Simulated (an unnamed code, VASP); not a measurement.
## Two plane-wave programs on RbCl

INCAR

```
SYSTEM = RbCl
PREC = Accurate ; ENCUT = 500
EDIFF = 1E-6 ; ISMEAR = 0
SIGMA = 0.01 ; LREAL = .False.
LASPH = .True. ; NELM = 120
ALGO = Normal ; ISIF = 2
LWAVE = .False. ; LCHARG = .False.
GGA = CA ; NBANDS = 15
GGA_COMPAT = .False.
```

Contents of KPOINTS:

```
regular mesh
0
Gamma
  6 6 6
  0 0 0
```

File POSCAR:

```
RbCl
1.0
    0.0000000000      3.2740000000      3.2740000000
    3.2740000000      0.0000000000      3.2740000000
    3.2740000000      3.2740000000      0.0000000000
Rb Cl
1 1
Direct
   -0.0076359194      0.0076359194      0.0076359194
    0.5000000000      0.5000000000      0.5000000000
```

Input for the unnamed code:

```yaml
crystal:
  lattice:
    - [0.0, 3.274, 3.274]
    - [3.274, 0.0, 3.274]
    - [3.274, 3.274, 0.0]
  atoms:
    - { symbol: Rb, position: [-0.007635919364691508, 0.0076359193646915085, 0.00763591936469151] }
    - { symbol: Cl, position: [0.5, 0.5, 0.5] }
kpoints:
  mp_grid:
    grid: [6, 6, 6]
hamiltonian:
  xc: lda
  pseudopotentials:
    kind: paw
scf:
  occupations:
    method: fixed
output:
  forces: true
```

Alike in both runs: task single point; functional LDA; k mesh 6 × 6 × 6; no spin polarisation.

|  | VASP | unnamed code |
| --- | --- | --- |
| version | VASP 6.6.1 | unnamed code |
| potentials or method | VASP PAW LDA potentials, release 64 (Rb_sv, Cl) | plane waves, PAW |
| plane-wave cutoff (eV) | 500 | 420 |
| occupations | gaussian, width 0.01 eV | fixed |
| valence electrons in the cell | 16 | 16 |

The unnamed code gave:

* rms of the force components (eV/Å): 0.031

Q: Which values does VASP return?

A: rms of the force components (eV/Å): 0.032.

LDA's correlation is that of Perdew and Zunger in VASP and of Perdew and Wang (1992) in the unnamed code. Atom by atom the forces differ by 0.001 eV/Å (rms over components).
